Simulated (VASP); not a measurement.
# Sc3Al (P4mm) in VASP: further runs

Sc3Al is run at these levels: PBEsol; tasks: single point.

Program: VASP 6.6.1. These are calculated values, not measurements. Logs are shortened: lines on timing, memory, paths and dates and some standing lists are left out, and cuts for length are marked.

## 1. The cell of the first run

The structure is tetragonal, space group P4mm (No. 99). Conventional cell: a = 4.375 Å, b = 4.375 Å, c = 4.375 Å, α = 90.00°, β = 90.00°, γ = 90.00°. Within 3.6 Å of Sc (site symmetry 2mm) lie 4 Al at 2.70 to 3.54 Å and 8 Sc at 3.09 Å. Sc (site symmetry 4mm) has 8 Sc at 3.09 Å and 4 Al at 3.15 Å within 4.1 Å. Al (site symmetry 4mm) has 12 Sc at 2.70 to 3.54 Å within 3.6 Å.

## 2. Single point, PBEsol (atom 4 (Al) moved -0.600 Å along Cartesian [0 0 1])

File INCAR:

```
SYSTEM = Sc3Al
PREC = Accurate
ENCUT = 520
EDIFF = 1E-6
ISMEAR = 0
SIGMA = 0.15
LREAL = .False.
LASPH = .True.
NELM = 60
ALGO = Fast
ISIF = 2
LWAVE = .False.
LCHARG = .False.
GGA = PS
NBANDS = 26
```

File KPOINTS:

```
regular mesh
0
Gamma
  12 12 12
  0 0 0
```

File POSCAR:

```
Sc3Al
1.0
    4.3747949981      0.0000000000      0.0000000000
    0.0000000000      4.3747949981      0.0000000000
    0.0000000000      0.0000000000      4.3747949981
Sc Al
3 1
Direct
    0.5000000000      0.0000000000      0.5000000000
    0.0000000000      0.5000000000      0.5000000000
    0.5000000000      0.5000000000      0.0000000000
    0.0000000000      0.0000000000     -0.1371492836
```

Potentials or basis: VASP PAW PBE potentials, release 64 (Sc_sv, Al).

The run is started by

```bash
$ cat potpaw_PBE.64/Sc_sv/POTCAR potpaw_PBE.64/Al/POTCAR > POTCAR
$ mpirun -np 1 vasp_std > vasp.out
```

OUTCAR:

```text
SYSTEM = Sc3Al
   PREC = Accurate
   ENCUT = 520
   EDIFF = 1E-6
   ISMEAR = 0
   LREAL = .False.
   LASPH = .True.
   NELM = 60
   ISIF = 2
   GGA = PS

 ion  position               nearest neighbor table
   1  0.500  0.000  0.500-   4 2.70   4 2.70   2 3.09   3 3.09   2 3.09   3 3.09   3 3.09   2 3.09
                             3 3.09   2 3.09
   2  0.000  0.500  0.500-   4 2.70   4 2.70   1 3.09   3 3.09   1 3.09   3 3.09   1 3.09   3 3.09
                             3 3.09   1 3.09
   3  0.500  0.500  0.000-   1 3.09   2 3.09   1 3.09   2 3.09   1 3.09   1 3.09   2 3.09   2 3.09
                             4 3.15   4 3.15   4 3.15   4 3.15
   4  0.000  0.000  0.863-   1 2.70   2 2.70   2 2.70   1 2.70   3 3.15   3 3.15   3 3.15   3 3.15

  LATTYP: Found a simple cubic cell.
 ALAT       =     4.3747949981

  Lattice vectors:

 A1 = (   4.3747949981,   0.0000000000,   0.0000000000)
 A2 = (   0.0000000000,   4.3747949981,   0.0000000000)
 A3 = (   0.0000000000,   0.0000000000,   4.3747949981)

Analysis of symmetry for initial positions (statically):
=====================================================================
 Subroutine PRICEL returns:
 Original cell was already a primitive cell.

 Routine SETGRP: Setting up the symmetry group for a
 simple cubic supercell.

 Subroutine GETGRP returns: Found  8 space group operations
 (whereof  8 operations were pure point group operations)
 out of a pool of 48 trial point group operations.

The static configuration has the point symmetry C_4v.

Analysis of symmetry for dynamics (positions and initial velocities):
=====================================================================
 Subroutine PRICEL returns:
 Original cell was already a primitive cell.

 Routine SETGRP: Setting up the symmetry group for a
 simple cubic supercell.

 Subroutine GETGRP returns: Found  8 space group operations
 (whereof  8 operations were pure point group operations)
 out of a pool of 48 trial point group operations.

The dynamic configuration has the point symmetry C_4v.

 Subroutine INISYM returns: Found  8 space group operations
 (whereof  8 operations are pure point group operations),
 and found     1 'primitive' translations

----------------------------------------------------------------------------------------

                                     Primitive cell

  volume of cell :      83.7285

  direct lattice vectors                    reciprocal lattice vectors
     4.374794998  0.000000000  0.000000000     0.228582139  0.000000000  0.000000000
     0.000000000  4.374794998  0.000000000     0.000000000  0.228582139  0.000000000
     0.000000000  0.000000000  4.374794998     0.000000000  0.000000000  0.228582139

  length of vectors
     4.374794998  4.374794998  4.374794998     0.228582139  0.228582139  0.228582139

  position of ions in fractional coordinates (direct lattice)
     0.500000000  0.000000000  0.500000000
     0.000000000  0.500000000  0.500000000
     0.500000000  0.500000000  0.000000000
     0.000000000  0.000000000  0.862850716

  ion indices of the primitive-cell ions
   primitive index   ion index
                 1           1
                 2           2
                 3           3
                 4           4

----------------------------------------------------------------------------------------

 KPOINTS: regular mesh

Automatic generation of k-mesh.
 Grid dimensions read from file:
 generate k-points for:   12   12   12

 Generating k-lattice:

  Cartesian coordinates                     Fractional coordinates (reciprocal lattice)
     0.019048512  0.000000000  0.000000000     0.083333333  0.000000000  0.000000000
     0.000000000  0.019048512  0.000000000     0.000000000  0.083333333  0.000000000
     0.000000000  0.000000000  0.019048512     0.000000000  0.000000000  0.083333333

  Length of vectors
     0.019048512  0.019048512  0.019048512

  Shift w.r.t. Gamma in fractional coordinates (k-lattice)
     0.000000000  0.000000000  0.000000000

 Subroutine IBZKPT returns following result:
 ===========================================

 Found    196 irreducible k-points:

 Following reciprocal coordinates:
            Coordinates               Weight
  0.000000  0.000000  0.000000      1.000000
  0.083333  0.000000  0.000000      4.000000
  0.000000  0.000000  0.083333      2.000000
  0.166667  0.000000  0.000000      4.000000
  0.000000  0.000000  0.166667      2.000000
  0.250000  0.000000  0.000000      4.000000
[... 16 lines left out ...]
  0.000000  0.333333  0.083333      8.000000
  0.083333  0.000000  0.333333      8.000000
 [... further k-points ...]
   k-points           NKPTS =    196   k-points in BZ     NKDIM =    196   number of bands    NBANDS=     26
   number of dos      NEDOS =    301   number of ions     NIONS =      4
   total plane-waves  NPLWV =  46656
   dimension x,y,z NGX =    36 NGY =   36 NGZ =   36
   dimension x,y,z NGXF=    72 NGYF=   72 NGZF=   72
   ions per type =               3   1
   NGX,Y,Z   is equivalent  to a cutoff of  13.68, 13.68, 13.68 a.u.
   NGXF,Y,Z  is equivalent  to a cutoff of  27.36, 27.36, 27.36 a.u.
 SYSTEM =  Sc3Al
   PREC   = accura    normal or accurate (medium, high low for compatibility)
   ISTART =      0    job   : 0-new  1-cont  2-samecut
   ICHARG =      2    charge: 1-file 2-atom 10-const
   ISPIN  =      1    spin polarized calculation?
   LNONCOLLINEAR =      F non collinear calculations
   LSORBIT =      F    spin-orbit coupling
   LASPH  =      T    aspherical Exc in radial PAW
   ENCUT  =  520.0 eV  38.22 Ry    6.18 a.u.   8.13  8.13  8.13*2*pi/ulx,y,z
   NELM   =     60;   NELMIN=  2; NELMDL= -5     # of ELM steps
   EDIFF  = 0.1E-05   stopping-criterion for ELM
   LREAL  =      F    real-space projection
   EDIFFG = 0.1E-04   stopping-criterion for IOM
   NSW    =      0    number of steps for IOM
   IBRION =     -1    ionic relax: 0-MD 1-quasi-New 2-CG
   NFREE  =      0    steps in history (QN), initial steepest desc. (CG)
   ISIF   =      2    stress and relaxation
   ISYM   =      2    0-nonsym 1-usesym 2-fastsym
   POTIM  = 0.5000    time-step for ionic-motion
   TEBEG  =    0.0;   TEEND  =   0.0 temperature during run
   PSTRESS=    0.0 pullay stress
   NELECT =      36.0000    total number of electrons
   NUPDOWN=      -1.0000    fix difference up-down
   EMIN   =  10.00;   EMAX   =-10.00  energy-range for DOS
   EFERMI =   0.00;   METHOD = LEGACY
   ISMEAR =     0;   SIGMA  =   0.15  broadening in eV -4-tet -1-fermi 0-gaus
   EFERMI_NEDOS =   21; number of points for ismear=-14 and -15
   IALGO  =     68    algorithm
   IMIX   =      4    mixing-type and parameters
     AMIX     =   0.40;   BMIX     =  1.00
     AMIX_MAG =   1.60;   BMIX_MAG =  1.00
  volume/ion in A,a.u.               =      20.93       141.26
  Fermi-wavevector in a.u.,A,eV,Ry     =   1.235619  2.334982 20.772758  1.526755
  Thomas-Fermi vector in A             =   2.370261
   LORBIT       =      0    0 simple, 1 ext, 2 COOP (PROOUT), +10 PAW based schemes
   GGA     = PS    functional components
   LHFCALC =     F    Hartree Fock is set to
   AEXX    =    0.0000 exact exchange contribution
   IVDW    =     0    specifies the selected vdW correction
   LEPSILON=     F    determine dielectric tensor
   LRPA    =     F    only Hartree local field effects (RPA)
 non-spin polarized calculation
 RMM-DIIS sequential band-by-band and
 Gauss-broadening in eV      SIGMA  =   0.15
  energy-cutoff  :      520.00
  volume of cell :       83.73
 maximum number of plane-waves:      2301
 NGX is ok and might be reduce to    36

 number of electron      35.9999994 magnetization

 Free energy of the ion-electron system (eV)
  ---------------------------------------------------
  ext. energy  EPLUGINS =         0.00000000
  ---------------------------------------------------
  free energy    TOTEN  =       -24.10725662 eV

  energy without entropy =      -24.03478078  energy(sigma->0) =      -24.07101870

 E-fermi :   4.7775     XC(G=0): -10.3238

 val. band max:        4.7769022226   @ k =   0.2500   0.2500   0.3333
 cond. band min:       4.7804651413   @ k =   0.4167   0.4167   0.2500
 fundamental gap:      0.0035629187
 Fermi energy:         4.7775214129

 k-point     1 :       0.0000    0.0000    0.0000
  band No.  band energies     occupation
      1     -44.3319      2.00000
      2     -44.1113      2.00000
      3     -44.0460      2.00000
      4     -23.2303      2.00000
      5     -23.1906      2.00000
      6     -23.1906      2.00000
[... 18 lines left out ...]
     25       7.3698      0.00000
     26       8.5092      0.00000

 k-point     2 :       0.0833    0.0000    0.0000
  band No.  band energies     occupation
      1     -44.3313      2.00000
      2     -44.1105      2.00000
      3     -44.0474      2.00000
      4     -23.2263      2.00000
      5     -23.1878      2.00000
      6     -23.1851      2.00000
[... 18 lines left out ...]
     25       7.4664      0.00000
     26       8.4527      0.00000

 k-point     3 :       0.0000    0.0000    0.0833
  band No.  band energies     occupation
      1     -44.3309      2.00000
      2     -44.1123      2.00000
      3     -44.0460      2.00000
      4     -23.2240      2.00000
      5     -23.1855      2.00000
      6     -23.1855      2.00000
[... 18 lines left out ...]
     25       7.4405      0.00000
     26       8.4488      0.00000

 k-point     4 :       0.1667    0.0000    0.0000
  band No.  band energies     occupation
      1     -44.3297      2.00000
      2     -44.1081      2.00000
      3     -44.0513      2.00000
      4     -23.2151      2.00000
      5     -23.1802      2.00000
      6     -23.1692      2.00000
[... 18 lines left out ...]
     25       7.6103      0.00000
     26       8.2614      0.00000
[... 496 lines left out ...]
      1     -44.3248      2.00000
      2     -44.0980      2.00000
      3     -44.0658      2.00000
      4     -23.1763      2.00000
      5     -23.1587      2.00000
      6     -23.1145      2.00000
[... 18 lines left out ...]
     25       7.5372      0.00000
     26       7.7578      0.00000

 k-point    23 :       0.0000    0.3333    0.0833
  band No.  band energies     occupation
      1     -44.3247      2.00000
      2     -44.0989      2.00000
      3     -44.0651      2.00000
      4     -23.1867      2.00000
      5     -23.1541      2.00000
      6     -23.1118      2.00000
[... 18 lines left out ...]
     25       7.5990      0.00000
     26       7.8598      0.00000

 k-point    24 :       0.0833    0.0000    0.3333
  band No.  band energies     occupation
      1     -44.3205      2.00000
      2     -44.1211      2.00000
      3     -44.0471      2.00000
      4     -23.1603      2.00000
      5     -23.1154      2.00000
      6     -23.0984      2.00000
[... 18 lines left out ...]
     25       7.5865      0.00000
     26       7.6996      0.00000

 [... further k-points ...]

------------------------ aborting loop because EDIFF is reached ----------------------------------------

  FORCE on cell =-STRESS in cart. coord.  units (eV):
  Direction    XX          YY          ZZ          XY          YZ          ZX
  --------------------------------------------------------------------------------------
  -------------------------------------------------------------------------------------
  Total        2.4192247      2.4192247      2.2462357      0.0000000      0.0000000      0.0000000
  in kB       46.2928232     46.2928232     42.9826102      0.0000000      0.0000000      0.0000000
  external PRESSURE =      45.1894189 kB  Pullay stress =       0.0000000 kB

 VOLUME and BASIS-vectors are now :
 -----------------------------------------------------------------------------
  energy-cutoff  :      520.00
  volume of cell :       83.73
      direct lattice vectors                 reciprocal lattice vectors
     4.374794998  0.000000000  0.000000000     0.228582139  0.000000000  0.000000000
     0.000000000  4.374794998  0.000000000     0.000000000  0.228582139  0.000000000
     0.000000000  0.000000000  4.374794998     0.000000000  0.000000000  0.228582139

 POSITION                                       TOTAL-FORCE (eV/Angst)
 -----------------------------------------------------------------------------------
      2.18740      0.00000      2.18740        -0.000000      0.000000     -1.041113
      0.00000      2.18740      2.18740         0.000000      0.000000     -1.041113
      2.18740      2.18740      0.00000         0.000000     -0.000000     -0.946028
      0.00000      0.00000      3.77479         0.000000      0.000000      3.028254
 -----------------------------------------------------------------------------------
    total drift:                                0.000000      0.000000      0.000506

  FREE ENERGIE OF THE ION-ELECTRON SYSTEM (eV)
  ---------------------------------------------------
  free  energy   TOTEN  =       -24.1072566191 eV

  energy  without entropy=      -24.0347807833  energy(sigma->0) =      -24.07101870
```

It took 11 min on 1 thread of Intel Xeon Platinum 8259CL at 2.50GHz (Skylake/Cascade Lake), shared host; peak memory 0.47 GiB.

Results:

```yaml
Free_energy: -24.1073 eV
Pressure: 4.5 GPa
Largest_force: 3.028 eV/Å
Band_gap_on_the_k_mesh: zero (bands 18 and 19 overlap by 0.79 eV)
```

Forces on the atoms (eV/Å):
```
Sc   0.000  0.000 -1.041
Sc   0.000  0.000 -1.041
Sc   0.000  0.000 -0.946
Al   0.000  0.000  3.028
```

Stress tensor (GPa, compression positive):
```
4.63 0.00 0.00
0.00 4.63 0.00
0.00 0.00 4.30
```

Caveat: the cell differs from its parent crystal (atom 4 (Al) moved -0.600 Å along Cartesian [0 0 1]); the cell stands under pressure; the PAW data sets were made with another functional, which shifts forces and pressure a little.

[end of part 1 of 2]
